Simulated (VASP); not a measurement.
A run of VASP 6.6.1 is set up as follows.

Contents of INCAR:

```
SYSTEM = Ni
ALGO     = Normal         ! electronic algorithm
EDIFF    = 1E-6           ! SCF threshold, eV
ENCUT    = 600            ! plane-wave cutoff, eV
GGA      = PE             ! functional
GGA_COMPAT= .False.      
ISIF     = 2              ! what is computed and relaxed
ISMEAR   = -1             ! smearing method
LASPH    = .True.         ! aspherical terms in the spheres
LCHARG   = .False.        ! write CHGCAR
LREAL    = .False.        ! projectors in reciprocal space
LWAVE    = .False.        ! write WAVECAR
NBANDS   = 11             ! bands
NELM     = 120            ! most SCF steps
PREC     = Accurate       ! precision mode
SIGMA    = 0.1            ! smearing width, eV
```

KPOINTS

```
k-points
0
Gamma
  12 12 12
  0 0 0
```

POSCAR

```
Ni
1.0
    0.0000000000      1.7572466680      1.7572466680
    1.7572466680      0.0000000000      1.7572466680
    1.7572466680      1.7572466680      0.0000000000
Ni
1
Direct
    0.0000000000      0.0000000000      0.0000000000
```

Potentials or basis: VASP PAW PBE potentials, release 64 (Ni).

Command:

```bash
$ cat potpaw_PBE.64/Ni/POTCAR > POTCAR
$ mpirun -np 1 vasp_std > vasp.out
```

Problem. Predict the band gap on the k mesh.

Solution. Zero (band 5 reaches 9.40 eV, above the bottom of band 6 at 8.43 eV).

Problem. Predict the pressure.

Solution. -0.2 GPa.

Caveat: the run has no spin polarisation. Spin polarisation is off, so any magnetic state and its effect on volume and gap are missing.

Cost: the PBE single point behind this took 12 s on one MPI rank of Intel Xeon Platinum 8259CL (Skylake/Cascade Lake). The host was shared, so the time is rough.
